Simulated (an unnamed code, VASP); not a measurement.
**Two plane-wave programs on Li2O**

Contents of INCAR:

```
SYSTEM = Li2O
PREC = Accurate
ENCUT = 750
EDIFF = 1E-6
ISMEAR = 0
SIGMA = 0.05
LREAL = .False.
LASPH = .True.
NELM = 120
ALGO = Normal
ISIF = 2
LWAVE = .False.
LCHARG = .False.
NBANDS = 13
GGA_COMPAT = .False.
```

KPOINTS

```
regular mesh
0
Gamma
  10 10 10
  0 0 0
```

POSCAR

```
Li2O
1.0
    0.0000000000      2.2467441969      2.2467441969
    2.2467441969      0.0000000000      2.2467441969
    2.2467441969      2.2467441969      0.0000000000
Li O
2 1
Direct
    0.2187547874      0.2604150709      0.2395849291
    0.7187547874      0.7604150709      0.7395849291
    0.0271069161     -0.0090356387      0.0090356387
```

Input for the unnamed code:

```yaml
crystal:
  lattice:
    - [0.0, 2.2467441969, 2.2467441969]
    - [2.2467441969, 0.0, 2.2467441969]
    - [2.2467441969, 2.2467441969, 0.0]
  atoms:
    - { symbol: Li, position: [0.2187547874, 0.2604150709, 0.2395849291] }
    - { symbol: Li, position: [0.7187547874, 0.7604150709, 0.7395849291] }
    - { symbol: O, position: [0.0271069161, -0.0090356387, 0.0090356387] }
basis:
  ecutwfc: 520.0
kpoints:
  mp_grid: { grid: [10, 10, 10] }
hamiltonian:
  xc: lda
  pseudopotentials: { kind: paw }
scf:
  occupations: { method: gaussian, width: 0.05 }
output:
  forces: true
  stress: true
  eigenvalues: true
  write_density: true
  write_potential: true
  elf: true
  volumetric_format: npy
```

Change from the starting cell: mode 5 frozen in at -0.094 Å and mode 6 at -0.047 Å (largest displacements).

Alike in both runs: task single point; functional LDA; k mesh 10 × 10 × 10; occupations gaussian, width 0.05 eV; no spin polarisation.

```csv
,VASP,unnamed code
version,VASP 6.6.1,unnamed code
potentials or method,"VASP PAW LDA potentials, release 64 (Li_sv, O)","scalar-relativistic, plane waves, PAW"
plane-wave cutoff (eV),750,520
valence electrons in the cell,12,12
```

|  | VASP | unnamed code | unnamed code less VASP |
| --- | --- | --- | --- |
| gap on the k mesh at the Fermi level (eV) | 4.84 | 4.85 | +0.010 |
| least direct gap on the mesh (eV) | 5.79 | 5.78 | -0.006 |
| pressure (GPa) | 2.2 | 2.6 | +0.33 |
| traceless stress, the component that is largest in VASP (GPa) | 2.04 | 2.01 | -0.025 |
| rms of the force components (eV/Å) | 0.541 | 0.535 | -0.0064 |

LDA's correlation is that of Perdew and Zunger in VASP and of Perdew and Wang (1992) in the unnamed code. Atom by atom the forces differ by 0.006 eV/Å (rms over components).

Run times:

- unnamed code: 17 s of wall time on 1 thread of an Arm Neoverse N1, started by `dft run input.yaml --threads 1 --pin off --max-ram 2048MiB --backend cpu --events-out ev --progress --plain --runs-dir out`.

Each run was timed once on a shared host, so it is rough. A time includes anything else that the run computed. The unnamed code was a development build.
